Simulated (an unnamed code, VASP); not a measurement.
One calculation of TiAl, two programs

INCAR

```
ALGO = Fast ; EDIFF = 1E-7
ENCUT = 520 ; GGA = PE
ISIF = 2 ; ISMEAR = 0
LASPH = True ; LCHARG = False
LREAL = False ; LWAVE = False
NBANDS = 14 ; NELM = 60
PREC = Accurate ; SIGMA = 0.15
```

Contents of KPOINTS:

```
k-points
0
Gamma
  18 18 10
```

Contents of POSCAR:

```
TiAl
1.0
    2.8571984850      0.0000000000      0.0000000000
   -1.4285992425      2.4744064717      0.0000000000
    0.0000000000      0.0000000000      4.6099997294
Ti Al
1 1
Direct
    0.0000000000      0.0000000000      0.0075179876
    0.3333333333      0.6666666667      0.4866626023
```

Input for the unnamed code:

```yaml
crystal:
  lattice:
    - [2.857198485, 0.0, 0.0]
    - [-1.4285992425, 2.4744064717, 0.0]
    - [0.0, 0.0, 4.6099997294]
  atoms:
    - { symbol: Ti, position: [0.0, 0.0, 0.0075179876] }
    - { symbol: Al, position: [0.3333333333, 0.6666666667, 0.4866626023] }
basis:
  ecutwfc: 520.0
kpoints:
  mp_grid: { grid: [18, 18, 10] }
hamiltonian:
  xc: pbe
scf:
  occupations: { method: gaussian, width: 0.15 }
output:
  forces: true
  stress: true
  eigenvalues: true
```

Change from the starting cell: mode 6 frozen in at -0.062 Å, equal normal strain along x, y and z -0.0083.

Alike in both runs: task single point; functional PBE; k mesh 18 × 18 × 10; occupations gaussian, width 0.15 eV; no spin polarisation.

```csv
,VASP,unnamed code
version,VASP 6.6.1,unnamed code
potentials or method,"VASP PAW PBE potentials, release 64 (Ti_sv, Al)","scalar-relativistic, plane waves, PAW"
plane-wave cutoff (eV),520,520
valence electrons in the cell,15,15
```

```csv
,VASP,unnamed code,unnamed code less VASP
gap on the k mesh at the Fermi level (eV),none,none,-
pressure (GPa),3.2,3.3,+0.10
"traceless stress, the component that is largest in VASP (GPa)",0.61,0.57,-0.041
rms of the force components (eV/Å),0.434,0.433,-0.0006
```

Atom by atom the forces differ by 0.001 eV/Å (rms over components). A gap of «none» marks a metal or a gap that the smearing closes.

Time and hardware:

- unnamed code: 14 s of wall time on 1 thread of an Arm Neoverse V1, started by `dft run input.yaml --threads 1 --pin off --max-ram 2048MiB --backend cpu --events-out ev --progress --plain --runs-dir out`.

Each run was timed once on a host shared with other jobs, which can slow it. A run may also have computed things that aren't shown. The unnamed code was a development build. These times show the scale of the cost.
